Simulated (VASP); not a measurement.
Input of a VASP 6.6.1 run:

Contents of INCAR:

```
PREC = Accurate
ENCUT = 520
EDIFF = 1E-6
ISMEAR = -1
SIGMA = 0.1
LREAL = F
LASPH = T
NELM = 60
ALGO = Normal
ISIF = 2
LWAVE = F
LCHARG = T
GGA = PE
LELF = T
LVHAR = T
NBANDS = 84
```

The input KPOINTS:

```
regular mesh
0
Gamma
  3 2 3
```

Contents of POSCAR:

```
Zr12H
1.0
    6.4600000000      0.0000000000      0.0000000000
   -4.8450000000      8.3917860000      0.0000000000
    0.0000000000      0.0000000000      5.1453900000
Zr H
12 1
Direct
   -0.0097932914     -0.0309111791      0.0119913165
    0.1731895528      0.2576686298      0.5344395663
   -0.0002115105      0.3387479137      0.0257317715
    0.1610150015      0.5651717048      0.5005257133
    0.0291675236      0.6745763059      0.0525907657
    0.2232047153      0.9501553066      0.5087466645
    0.5211378781     -0.0073166785      0.0294827020
    0.6784189999      0.2527114014      0.5109428051
    0.5270323678      0.3170957887     -0.0599954522
    0.6630098954      0.5948078276      0.5311356379
    0.4603979637      0.6312839722     -0.0646598217
    0.6576767616      0.9010715955      0.5179782291
    0.8605179119      0.8098752757      0.3068766410
```

Potentials or basis: VASP PAW PBE potentials, release 64 (Zr_sv, H).

Run with:

```sh
$ cat potpaw_PBE.64/Zr_sv/POTCAR potpaw_PBE.64/H/POTCAR > POTCAR
$ mpirun -np 1 vasp_std > vasp.out
```

Task: Estimate the pressure.

Result: 3.0 GPa.

Task: Predict the largest force.

Result: 2.577 eV/Å.

Stress tensor (GPa, compression positive):
```
 5.19 -0.91 -0.85
-0.91 -0.68 -0.05
-0.85 -0.05  4.38
```

Caveat: the k points lie up to 0.41 Å⁻¹ apart, too coarse for converged energies and pressures of a metal.

Time and hardware: a run of the PBE single point behind this (13 atoms in its input) took 6.5 min on one MPI rank of Intel Xeon Platinum 8259CL (Skylake/Cascade Lake). The host was shared with other jobs, which can slow a run.
